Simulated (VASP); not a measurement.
The system is Rh.

```
CELL_PARAMETERS angstrom
0.00000 1.83872 1.83872
1.83872 0.00000 1.83872
1.83872 1.83872 0.00000
ATOMIC_POSITIONS crystal
Rh 0.00000 0.00000 0.00000
```

Base run:

* Program: VASP 6.6.1
* Functional: LDA
* Potentials or basis: VASP PAW LDA potentials, release 64 (Rh_pv)
* Cutoff: 520 eV
* k mesh: 22 × 22 × 22
* Occupations: gaussian, width 0.15 eV
* Spin: collinear spin, ferromagnetic start
* Starting moments: [0.375] μB
* Fixed moment: 0.375 μB

Its results: pressure 25.5 GPa; site moments Rh +0.37 μB.

Q: The run is repeated on the same cell with these changes: fixed moment from 0.375 μB to 0.5 μB; moments at the start from [0.38] to [0.5]. What comes out?

A: Pressure 26.6 GPa; site moments Rh +0.49 μB.

Caveats: the cell stands under pressure; the total moment is fixed, so each spin has its own Fermi level and the state may be an excited one.

Time and hardware: of two timed runs behind this (LDA single point), the shorter took 96 s of wall time and the longer 1.7 min, on one MPI rank of virtual AMD Turin. Launch command: `mpirun -np 1 vasp_std > vasp.out`. The hosts were shared, so the times are rough.
